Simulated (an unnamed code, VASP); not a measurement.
**One calculation of Pt, two programs**

POSCAR

```
Pt
1.0
   -1.6165709830      1.6165709830      1.5459440954
    1.6165709830     -1.6165709830      1.5459440954
    1.6165709830      1.6165709830     -1.5459440954
Pt
1
Direct
    0.0000000000      0.0000000000      0.0000000000
```

The input INCAR.step1:

```
SYSTEM = Pt
PREC = Accurate
ENCUT = 520
ISMEAR = 0
SIGMA = 0.15
LREAL = .FALSE.
LASPH = .TRUE.
NELM = 60
NBANDS = 11
GGA = PE
ALGO = Normal
EDIFF = 1E-4
LWAVE = .TRUE.
LCHARG = .FALSE.
```

Contents of INCAR.step2:

```
SYSTEM = Pt
PREC = Accurate
ENCUT = 520
EDIFF = 1E-7
ISMEAR = 0
SIGMA = 0.15
LREAL = .FALSE.
LASPH = .TRUE.
NELM = 60
ALGO = Normal
ISIF = 2
LWAVE = .FALSE.
LCHARG = .FALSE.
METAGGA = R2SCAN
LMIXTAU = .TRUE.
NBANDS = 11
ISTART = 1
```

The input KPOINTS:

```
regular mesh
0
G
  26 26 26
  0 0 0
```

Input for the unnamed code:

```yaml
crystal:
  lattice:
    - [-1.616570983, 1.616570983, 1.5459440954]
    - [1.616570983, -1.616570983, 1.5459440954]
    - [1.616570983, 1.616570983, -1.5459440954]
  atoms:
    - { symbol: Pt, position: [0.0, 0.0, 0.0] }
basis:
  ecutwfc: 500
kpoints:
  mp_grid: { grid: [26, 26, 26] }
hamiltonian:
  xc: r2scan
scf:
  occupations: { method: gaussian, width: 0.15 }
output:
  forces: true
  stress: true
  eigenvalues: true
```

Change from the starting cell: strain +0.030 along x and y, -0.015 along z, atoms carried along.

Alike in both runs: task single point; functional r2SCAN; k mesh 26 × 26 × 26; occupations gaussian, width 0.15 eV; no spin polarisation.

```csv
,VASP,unnamed code
version,VASP 6.6.1,unnamed code
potentials or method,"VASP PAW PBE potentials, release 64 (Pt)","scalar-relativistic, plane waves, PAW"
plane-wave cutoff (eV),520,500
valence electrons in the cell,10,18
```

|  | VASP | unnamed code | unnamed code less VASP |
| --- | --- | --- | --- |
| gap on the k mesh at the Fermi level (eV) | none | none | - |
| pressure (GPa) | -9.7 | -10.1 | -0.46 |
| traceless stress, the component that is largest in VASP (GPa) | -2.50 | -2.48 | +0.020 |

VASP's potentials were made for PBE, not for r2SCAN. A gap of «none» marks a metal or a gap that the smearing closes. VASP's potentials hold 10 valence electrons a cell and the unnamed code's 18, so a difference there can come from the potentials and not from the codes.

Spin-orbit coupling is off throughout.

Time and hardware:

- unnamed code: 19 s of wall time on 2 threads of an Arm Neoverse V1, started by `dft run input.yaml --threads 2 --pin off --max-ram 5120MiB --backend cpu --events-out ev --progress --plain --runs-dir out`.

Each run was timed once on a shared host, so it is rough. A run may also have computed things that aren't shown. The unnamed code was a development build.
